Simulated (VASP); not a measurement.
# HgTe (F-43m) in VASP: notebook, part 2 of 2

VASP 6.6.1.

## 4. Single point, r2SCAN

This run uses another cell than the first one, of 35.59 Å³/atom.

Input file POSCAR:

```
HgTe
1.0
    0.0000000000      3.2891972970      3.2891972970
    3.2891972970      0.0000000000      3.2891972970
    3.2891972970      3.2891972970      0.0000000000
Hg Te
1 1
Direct
    0.0000000000      0.0000000000      0.0000000000
    0.2500000000      0.2500000000      0.2500000000
```

Input file INCAR.step1:

```
  PREC = Accurate
  ENCUT = 550
  ISMEAR = -1
  SIGMA = 0.02
  LREAL = F
  LASPH = T
  NELM = 120
  NBANDS = 16
  GGA = PE
  ALGO = Normal
  EDIFF = 1E-5
  LWAVE = T
  LCHARG = F
  GGA_COMPAT = F
```

Input file INCAR.step2:

```
  PREC = Accurate
  ENCUT = 550
  EDIFF = 1E-6
  ISMEAR = -1
  SIGMA = 0.02
  LREAL = F
  LASPH = T
  NELM = 120
  ALGO = Normal
  ISIF = 2
  LWAVE = F
  LCHARG = T
  METAGGA = R2SCAN
  LMIXTAU = T
  LELF = T
  LVHAR = T
  NBANDS = 16
  ISTART = 1
  GGA_COMPAT = F
```

Input file KPOINTS:

```
regular mesh
0
Gamma
  6 6 6
```

Potentials or basis: VASP PAW PBE potentials, release 64 (Hg, Te).

Run with:

```console
$ cat potpaw_PBE.64/Hg/POTCAR potpaw_PBE.64/Te/POTCAR > POTCAR
$ cp INCAR.step1 INCAR
$ mpirun -np 1 vasp_std > vasp.out
$ cp INCAR.step2 INCAR
$ mpirun -np 1 vasp_std > vasp.out
```

OUTCAR:

```text
PREC = Accurate
   ENCUT = 550
   EDIFF = 1E-6
   ISMEAR = -1
   LREAL = F
   LASPH = T
   NELM = 120
   ISIF = 2
   METAGGA = R2SCAN
   ISTART = 1

 ion  position               nearest neighbor table
   1  0.000  0.000  0.000-   2 2.85   2 2.85   2 2.85   2 2.85
   2  0.250  0.250  0.250-   1 2.85   1 2.85   1 2.85   1 2.85

  LATTYP: Found a face centered cubic cell.
 ALAT       =     6.5783945940

  Lattice vectors:

 A1 = (   0.0000000000,   3.2891972970,   3.2891972970)
 A2 = (   3.2891972970,   0.0000000000,   3.2891972970)
 A3 = (   3.2891972970,   3.2891972970,   0.0000000000)

Analysis of symmetry for initial positions (statically):
=====================================================================
 Subroutine PRICEL returns:
 Original cell was already a primitive cell.

 Routine SETGRP: Setting up the symmetry group for a
 face centered cubic supercell.

 Subroutine GETGRP returns: Found 24 space group operations
 (whereof 24 operations were pure point group operations)
 out of a pool of 48 trial point group operations.

The static configuration has the point symmetry T_d .

[... 148 lines left out ...]
  energy without entropy =      -75.15372972  energy(sigma->0) =      -75.15390655

 E-fermi :   2.3364     XC(G=0):  -9.0637

 val. band max:        2.3225331675   @ k =   0.0000   0.0000   0.0000
 cond. band min:       3.2642791691   @ k =   0.5000   0.0000   0.0000
 fundamental gap:      0.9417460017
 Fermi energy:         2.3363964793

 k-point     1 :       0.0000    0.0000    0.0000
  band No.  band energies     occupation
      1      -9.7041      2.00000
      2      -5.0206      2.00000
      3      -5.0206      2.00000
      4      -5.0206      2.00000
      5      -4.5134      2.00000
      6      -4.5134      2.00000
[... 281 lines left out ...]
      3      -4.7525      2.00000
      4      -4.6231      2.00000
      5      -4.4956      2.00000
      6      -3.9793      2.00000
[... 8 lines left out ...]
     15      13.5962      0.00000
     16      13.8886      0.00000

------------------------ aborting loop because EDIFF is reached ----------------------------------------

  FORCE on cell =-STRESS in cart. coord.  units (eV):
  Direction    XX          YY          ZZ          XY          YZ          ZX
  --------------------------------------------------------------------------------------
  -------------------------------------------------------------------------------------
  Total        0.0095885      0.0095885      0.0095885     -0.0000000      0.0000000     -0.0000000
  in kB        0.2158551      0.2158551      0.2158551     -0.0000000      0.0000000     -0.0000000
  external PRESSURE =       0.2158551 kB  Pullay stress =       0.0000000 kB

 VOLUME and BASIS-vectors are now :
 -----------------------------------------------------------------------------
  energy-cutoff  :      550.00
  volume of cell :       71.17
      direct lattice vectors                 reciprocal lattice vectors
     0.000000000  3.289197297  3.289197297    -0.152012772  0.152012772  0.152012772
     3.289197297  0.000000000  3.289197297     0.152012772 -0.152012772  0.152012772
     3.289197297  3.289197297  0.000000000     0.152012772  0.152012772 -0.152012772

 POSITION                                       TOTAL-FORCE (eV/Angst)
 -----------------------------------------------------------------------------------
      0.00000      0.00000      0.00000         0.000000      0.000000      0.000000
      1.64460      1.64460      1.64460        -0.000000     -0.000000     -0.000000
 -----------------------------------------------------------------------------------
    total drift:                                0.000000      0.000000     -0.000000

  FREE ENERGIE OF THE ION-ELECTRON SYSTEM (eV)
  ---------------------------------------------------
  free  energy   TOTEN  =       -75.1540833747 eV

  energy  without entropy=      -75.1537297189  energy(sigma->0) =      -75.15390655
```

OUTCAR.step1:

```text
PREC = Accurate
   ENCUT = 550
   ISMEAR = -1
   LREAL = F
   LASPH = T
   NELM = 120
[... 511 lines left out ...]
 -----------------------------------------------------------------------------------
      0.00000      0.00000      0.00000         0.000000      0.000000      0.000000
      1.64460      1.64460      1.64460        -0.000000     -0.000000     -0.000000
 -----------------------------------------------------------------------------------
    total drift:                               -0.000000     -0.000000     -0.000000

  FREE ENERGIE OF THE ION-ELECTRON SYSTEM (eV)
  ---------------------------------------------------
  free  energy   TOTEN  =        -3.6305713110 eV

  energy  without entropy=       -3.6302176398  energy(sigma->0) =       -3.63039448
```

It took 82 s on 1 thread of Intel Xeon (Emerald Rapids), shared host; peak memory 0.22 GiB.

Results:

- Free energy: -75.1541 eV
- Pressure: 0.0 GPa
- Band gap on the k mesh: zero (filled and empty bands touch)

Caveat: semilocal functionals underestimate gaps, and a narrow one can read as zero; the PAW data sets were made with another functional, which shifts forces and pressure a little; spin-orbit coupling is left out, which moves the levels of the heavy elements.

## 5. Single point, r2SCAN (36.65 Å³/atom)

This run uses another cell than the first one, of 36.65 Å³/atom.

Input file POSCAR:

```
HgTe
1.0
    0.0000000000      3.3217657250      3.3217657250
    3.3217657250      0.0000000000      3.3217657250
    3.3217657250      3.3217657250      0.0000000000
Hg Te
1 1
Direct
    0.0000000000      0.0000000000      0.0000000000
    0.2500000000      0.2500000000      0.2500000000
```

Input file INCAR.step1:

```
SYSTEM = HgTe
ALGO = Normal ; EDIFF = 1E-5
ENCUT = 550 ; GGA = PE
GGA_COMPAT = .FALSE. ; ISMEAR = -1
LASPH = .TRUE. ; LCHARG = .FALSE.
LREAL = .FALSE. ; LWAVE = .TRUE.
NBANDS = 16 ; NELM = 120
PREC = Accurate ; SIGMA = 0.02
```

Input file INCAR.step2:

```
SYSTEM = HgTe
ALGO = Normal ; EDIFF = 1E-6
ENCUT = 550 ; GGA_COMPAT = .FALSE.
ISIF = 2 ; ISMEAR = -1
ISTART = 1 ; LASPH = .TRUE.
LCHARG = .FALSE. ; LMIXTAU = .TRUE.
LREAL = .FALSE. ; LWAVE = .FALSE.
METAGGA = R2SCAN ; NBANDS = 16
NELM = 120 ; PREC = Accurate
SIGMA = 0.02
```

Input file KPOINTS:

```
k-points
0
G
  6 6 6
  0 0 0
```

Potentials or basis: VASP PAW PBE potentials, release 64 (Hg, Te).

Run with:

```console
$ cat potpaw_PBE.64/Hg/POTCAR potpaw_PBE.64/Te/POTCAR > POTCAR
$ cp INCAR.step1 INCAR
$ mpirun -np 1 vasp_std > vasp.out
$ cp INCAR.step2 INCAR
$ mpirun -np 1 vasp_std > vasp.out
```

OUTCAR:

```text
SYSTEM = HgTe
   EDIFF = 1E-6
   ENCUT = 550
   ISIF = 2
   ISMEAR = -1
   ISTART = 1
   LASPH = .TRUE.
   LREAL = .FALSE.
   METAGGA = R2SCAN
   NELM = 120
   PREC = Accurate

 ion  position               nearest neighbor table
   1  0.000  0.000  0.000-   2 2.88   2 2.88   2 2.88   2 2.88
   2  0.250  0.250  0.250-   1 2.88   1 2.88   1 2.88   1 2.88

  LATTYP: Found a face centered cubic cell.
 ALAT       =     6.6435314500

  Lattice vectors:

 A1 = (   0.0000000000,   3.3217657250,   3.3217657250)
 A2 = (   3.3217657250,   0.0000000000,   3.3217657250)
 A3 = (   3.3217657250,   3.3217657250,   0.0000000000)

Analysis of symmetry for initial positions (statically):
=====================================================================
 Subroutine PRICEL returns:
 Original cell was already a primitive cell.

 Routine SETGRP: Setting up the symmetry group for a
 face centered cubic supercell.

 Subroutine GETGRP returns: Found 24 space group operations
 (whereof 24 operations were pure point group operations)
 out of a pool of 48 trial point group operations.

The static configuration has the point symmetry T_d .

Analysis of symmetry for dynamics (positions and initial velocities):
=====================================================================
 Subroutine PRICEL returns:
 Original cell was already a primitive cell.

 Routine SETGRP: Setting up the symmetry group for a
 face centered cubic supercell.

 Subroutine GETGRP returns: Found 24 space group operations
 (whereof 24 operations were pure point group operations)
 out of a pool of 48 trial point group operations.

The dynamic configuration has the point symmetry T_d .

 Subroutine INISYM returns: Found 24 space group operations
 (whereof 24 operations are pure point group operations),
 and found     1 'primitive' translations

----------------------------------------------------------------------------------------

                                     Primitive cell

[... 98 lines left out ...]
   IALGO  =     38    algorithm
   IMIX   =      4    mixing-type and parameters
     AMIX     =   0.40;   BMIX     =  1.00
     AMIX_MAG =   1.60;   BMIX_MAG =  1.00
  volume/ion in A,a.u.               =      36.65       247.35
  Fermi-wavevector in a.u.,A,eV,Ry     =   1.025148  1.937249 14.298756  1.050929
  Thomas-Fermi vector in A             =   2.158973
   LORBIT       =      0    0 simple, 1 ext, 2 COOP (PROOUT), +10 PAW based schemes
   METAGGA = R2SCAN    functional components
   LHFCALC =     F    Hartree Fock is set to
   AEXX    =    0.0000 exact exchange contribution
   IVDW    =     0    specifies the selected vdW correction
   LEPSILON=     F    determine dielectric tensor
   LRPA    =     F    only Hartree local field effects (RPA)
 non-spin polarized calculation
  energy-cutoff  :      550.00
  volume of cell :       73.31
 maximum number of plane-waves:      2168
   NGX = 17   NGY = 17   NGZ = 17

 number of electron      17.9999998 magnetization

 Free energy of the ion-electron system (eV)
  ---------------------------------------------------
  ext. energy  EPLUGINS =         0.00000000
  ---------------------------------------------------
  free energy    TOTEN  =       -75.14719851 eV

  energy without entropy =      -75.14684480  energy(sigma->0) =      -75.14702166

 E-fermi :   2.0432     XC(G=0):  -8.9241

 val. band max:        2.0293728490   @ k =   0.0000   0.0000   0.0000
 cond. band min:       2.9501266067   @ k =   0.1667   0.0000   0.0000
 fundamental gap:      0.9207537577
 Fermi energy:         2.0432367021

 k-point     1 :       0.0000    0.0000    0.0000
  band No.  band energies     occupation
      1      -9.7981      2.00000
      2      -5.1574      2.00000
      3      -5.1574      2.00000
      4      -5.1574      2.00000
      5      -4.6853      2.00000
      6      -4.6853      2.00000
[... 281 lines left out ...]
      3      -4.9091      2.00000
      4      -4.7846      2.00000
      5      -4.6679      2.00000
      6      -4.1938      2.00000
[... 8 lines left out ...]
     15      13.2135      0.00000
     16      13.4995      0.00000

------------------------ aborting loop because EDIFF is reached ----------------------------------------

  FORCE on cell =-STRESS in cart. coord.  units (eV):
  Direction    XX          YY          ZZ          XY          YZ          ZX
  --------------------------------------------------------------------------------------
  -------------------------------------------------------------------------------------
  Total       -0.4920756     -0.4920756     -0.4920756      0.0000000      0.0000000      0.0000000
  in kB      -10.7548760    -10.7548760    -10.7548760      0.0000000      0.0000000      0.0000000
  external PRESSURE =     -10.7548760 kB  Pullay stress =       0.0000000 kB

 VOLUME and BASIS-vectors are now :
 -----------------------------------------------------------------------------
  energy-cutoff  :      550.00
  volume of cell :       73.31
      direct lattice vectors                 reciprocal lattice vectors
     0.000000000  3.321765725  3.321765725    -0.150522355  0.150522355  0.150522355
     3.321765725  0.000000000  3.321765725     0.150522355 -0.150522355  0.150522355
     3.321765725  3.321765725  0.000000000     0.150522355  0.150522355 -0.150522355

 POSITION                                       TOTAL-FORCE (eV/Angst)
 -----------------------------------------------------------------------------------
      0.00000      0.00000      0.00000         0.000000     -0.000000     -0.000000
      1.66088      1.66088      1.66088        -0.000000      0.000000      0.000000
 -----------------------------------------------------------------------------------
    total drift:                                0.000000      0.000000      0.000000

  FREE ENERGIE OF THE ION-ELECTRON SYSTEM (eV)
  ---------------------------------------------------
  free  energy   TOTEN  =       -75.1471985057 eV

  energy  without entropy=      -75.1468448046  energy(sigma->0) =      -75.14702166
```

Run time: 80 s. Hardware: 1 thread of Intel Xeon 8481C, shared host; peak memory 0.22 GiB.

What came out:

| Quantity | Value |
| --- | --- |
| Free energy | -75.1472 eV |
| Pressure | -1.1 GPa |
| Band gap on the k mesh | zero (filled and empty bands touch) |

Caveat: semilocal functionals underestimate gaps, and a narrow one can read as zero; the PAW data sets were made with another functional, which shifts forces and pressure a little; spin-orbit coupling is left out, which moves the levels of the heavy elements.

## 6. The runs side by side

```tsv
level	cell	cutoff (eV)	gap on the mesh (eV)	pressure (GPa)
PBE	a = 4.705 Å, angles 60.0°, 2 atoms	500	none	0.1
PBE	a = 4.751 Å, angles 60.0°, 2 atoms	500	none	-0.9
r2SCAN	a = 4.652 Å, angles 60.0°, 2 atoms	550	none	0.0
r2SCAN	a = 4.698 Å, angles 60.0°, 2 atoms	550	none	-1.1
```

Alike in all rows: task single point; potentials or basis VASP PAW PBE potentials, release 64 (Hg, Te); no spin polarisation; k mesh 6 × 6 × 6; smearing fermi-dirac 0.02 eV.

Caveats: semilocal functionals underestimate gaps, and a narrow one can read as zero; spin-orbit coupling is left out, which moves the levels of the heavy elements; the PAW data sets were made with another functional, which shifts forces and pressure a little (at least some runs).

Total energies depend on the potentials used, so only differences within one code and one set of settings carry meaning.

The gap in the log of VASP goes by the Fermi energy; the results here count the filled bands.